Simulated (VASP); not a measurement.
Here is a VASP 6.6.1 calculation.

The input INCAR:

```
SYSTEM = Cr2Re
ALGO = Fast ; EDIFF = 1E-7
ENCUT = 520 ; GGA = PE
ISIF = 2 ; ISMEAR = 0
LASPH = .TRUE. ; LCHARG = .TRUE.
LELF = .TRUE. ; LREAL = .FALSE.
LVHAR = .TRUE. ; LWAVE = .FALSE.
NBANDS = 40 ; NELM = 60
PREC = Accurate ; SIGMA = 0.1
```

The input KPOINTS:

```
k-points
0
G
  10 10 10
  0 0 0
```

File POSCAR:

```
Cr2Re
1.0
    0.0000000000      3.3569145541      3.3569145541
    3.3569145541      0.0000000000      3.3569145541
    3.3569145541      3.3569145541      0.0000000000
Cr Re
4 2
Direct
    0.6250000000      0.6250000000      0.6250000000
    0.1250000000      0.6250000000      0.6250000000
    0.6250000000      0.6250000000      0.1250000000
    0.6250000000      0.1250000000      0.6250000000
    0.0000000000      0.0000000000      0.0000000000
    0.2500000000      0.2500000000      0.2500000000
```

Potentials or basis: VASP PAW PBE potentials, release 64 (Cr_pv, Re).

Command:

```sh
$ cat potpaw_PBE.64/Cr_pv/POTCAR potpaw_PBE.64/Re/POTCAR > POTCAR
$ mpirun -np 1 vasp_std > vasp.out
```

Task: Predict the band gap on the k mesh.

Result: Zero (bands 31 and 32 overlap by 0.41 eV).

Task: Estimate the pressure.

Result: -0.5 GPa.

Caveat: spin-orbit coupling is left out, which moves the levels of the heavy elements; the run has no spin polarisation. Spin polarisation is off, so any magnetic state and its effect on volume and gap are missing.

Timing: the PBE single point behind this (6 atoms in its input) took 12 min on one MPI rank of AMD EPYC 7R13. The host was shared with other jobs, which can slow a run.
